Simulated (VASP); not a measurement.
Input of a VASP 6.6.1 run:

Contents of POSCAR:

```
Sn
1.0
    3.1840927750      0.0000000000      0.0000000000
    0.0000000000      5.8856234502      0.0000000000
    1.5920463875     -2.9428117251      2.9428117251
Sn
2
Direct
    0.0000000000      0.0000000000      0.0000000000
    0.7500000000      0.5000000000      0.0000000000
```

INCAR.step1

```
ALGO = Normal ; EDIFF = 1E-4
ENCUT = 520 ; GGA = PE
ISMEAR = 0 ; ISYM = 0
LASPH = True ; LCHARG = False
LREAL = False ; LWAVE = True
NBANDS = 21 ; NELM = 80
PREC = Accurate ; SIGMA = 0.1
```

The input INCAR.step2:

```
ALGO = Normal ; EDIFF = 1E-6
ENCUT = 520 ; ISIF = 2
ISMEAR = 0 ; ISTART = 1
ISYM = 0 ; LASPH = True
LCHARG = False ; LMIXTAU = True
LREAL = False ; LWAVE = False
METAGGA = R2SCAN ; NBANDS = 21
NELM = 80 ; PREC = Accurate
SIGMA = 0.1
```

File KPOINTS:

```
k-points
0
Gamma
  11 6 12
```

Potentials or basis: VASP PAW PBE potentials, release 64 (Sn_d).

Launch:

```console
$ cat potpaw_PBE.64/Sn_d/POTCAR > POTCAR
$ cp INCAR.step1 INCAR
$ mpirun -np 1 vasp_std > vasp.out
$ cp INCAR.step2 INCAR
$ mpirun -np 1 vasp_std > vasp.out
```

**Question.** Predict the pressure.

**Answer.** 0.1 GPa.

**Question.** What does it give for the band gap on the k mesh?

**Answer.** Zero (bands 14 and 15 overlap by 4.24 eV).

Forces in eV/Å, atoms in the order of the input:
```
Sn  -0.013  0.000  0.000
Sn   0.013  0.000  0.000
```

Caveat: the PAW data sets were made with another functional, which shifts forces and pressure a little; spin-orbit coupling is left out, which moves the levels of the heavy elements.

Cost: the r2SCAN single point behind this (2 atoms in its input) took 26 min on one MPI rank of Intel Xeon 8259CL. The host was shared, so the time is rough.
